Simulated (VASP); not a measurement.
Here is a VASP 6.6.1 calculation.

Contents of POSCAR:

```
Gd
1.0
   -2.0250000000      2.0250000000      2.0250000000
    2.0250000000     -2.0250000000      2.0250000000
    2.0250000000      2.0250000000     -2.0250000000
Gd
1
Direct
    0.0000000000      0.0000000000      0.0000000000
```

Contents of INCAR.step1:

```
SYSTEM = Gd
PREC = Accurate ; ENCUT = 600
ISMEAR = -1 ; SIGMA = 0.05
LREAL = .False. ; LASPH = .True.
NELM = 150 ; ISPIN = 2
MAGMOM = 7 ; LMAXMIX = 6
GGA = PE ; ALGO = Normal
EDIFF = 1E-4 ; LWAVE = .True.
LCHARG = .False.
```

The input INCAR.step2:

```
SYSTEM = Gd
PREC = Accurate ; ENCUT = 600
EDIFF = 1E-6 ; ISMEAR = -1
SIGMA = 0.05 ; LREAL = .False.
LASPH = .True. ; NELM = 150
ALGO = Normal ; ISIF = 3
LWAVE = .False. ; LCHARG = .False.
ISPIN = 2 ; MAGMOM = 7
LORBIT = 11 ; LMAXMIX = 6
METAGGA = R2SCAN ; LMIXTAU = .True.
IBRION = 2 ; NSW = 60
EDIFFG = -0.01 ; PSTRESS = 50.0
ISTART = 1
```

File KPOINTS:

```
Automatic mesh
0
Gamma
  9 9 9
  0 0 0
```

Potentials or basis: VASP PAW PBE potentials, release 64 (Gd).

Command:

```bash
$ cat potpaw_PBE.64/Gd/POTCAR > POTCAR
$ cp INCAR.step1 INCAR
$ mpirun -np 1 vasp_std > vasp.out
$ cp INCAR.step2 INCAR
$ mpirun -np 1 vasp_std > vasp.out
```

Q: Estimate the relaxed cell.

A: a = 3.377 Å, b = 3.377 Å, c = 3.377 Å, α = 109.47°, β = 109.47°, γ = 109.47°.

Q: Predict the band gap on the k mesh.

A: Zero (filled and empty bands overlap).

Q: Estimate the space group after relaxing (to 0.1 Å).

A: Im-3m (No. 229).

Q: Predict the relaxed volume.

A: 29.64 Å³/atom.

Final structure:
```
Gd
1.0
    -1.94965    1.94965    1.94965
     1.94965   -1.94965    1.94965
     1.94965    1.94965   -1.94965
Gd
1
Direct
  0.00000 0.00000 0.00000
```

Caveat: the cell is relaxed towards a set pressure, so the run minimises the enthalpy, not the energy; the PAW data sets were made with another functional, which shifts forces and pressure a little; spin-orbit coupling is left out, which moves the levels of the heavy elements; semilocal functionals describe open f shells poorly, which spoils levels, moments and volumes. The state reached can hang on the start; a lower one may exist.

The r2SCAN cell relaxation behind this needed 25 min of wall time on one MPI rank of Intel Xeon 8259CL. The host was shared with other jobs, which can slow a run.
